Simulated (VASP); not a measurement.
Here is a VASP 6.6.1 calculation.

INCAR

```
SYSTEM = SnO
PREC = Accurate ; ENCUT = 520
EDIFF = 1E-6 ; ISMEAR = 0
SIGMA = 0.05 ; LREAL = .False.
LASPH = .True. ; NELM = 60
ALGO = Normal ; ISIF = 2
LWAVE = .False. ; LCHARG = .False.
NBANDS = 28
```

Contents of KPOINTS:

```
Automatic mesh
0
Gamma
  8 6 6
  0 0 0
```

File POSCAR:

```
SnO
1.0
    3.3550050000      0.0000000000      0.0000000000
    0.0000000000      5.6741040000      0.0000000000
    0.0000000000      0.0000000000      4.2219700000
Sn O
2 2
Direct
   -0.0474213975      0.2038695024      0.4065586856
    0.5000000000      0.7680910000      0.0131440000
    0.0000000000      0.8912500000      0.7368570000
    0.5000000000      0.1087500000      0.2368570000
```

Potentials or basis: VASP PAW LDA potentials, release 64 (Sn_d, O).

Command:

```sh
$ cat potpaw_LDA.64/Sn_d/POTCAR potpaw_LDA.64/O/POTCAR > POTCAR
$ mpirun -np 1 vasp_std > vasp.out
```

Question: What does it give for the largest force?

Answer: 8.520 eV/Å.

Question: Predict the band gap on the k mesh.

Answer: 1.01 eV (least direct gap 1.57 eV).

Forces in eV/Å, atoms in the order of the input:
```
Sn   5.415  3.948  5.261
Sn  -0.090 -0.455 -0.970
O   -0.151  0.363 -0.100
O   -5.174 -3.855 -4.191
```

Caveat: the cell differs from its parent crystal (atom 1 (Sn) moved by (-0.225, -0.450) A along [1 1 0] and z); spin-orbit coupling is left out, which moves the levels of the heavy elements; forces of over 1 eV/Å act on the atoms, so gaps and moduli don't describe the material at rest. A k mesh can miss the band edges.

The LDA single point behind this (4 atoms in its input) needed 5 min of wall time on one MPI rank of Intel Xeon 8259CL. The host was shared with other jobs.
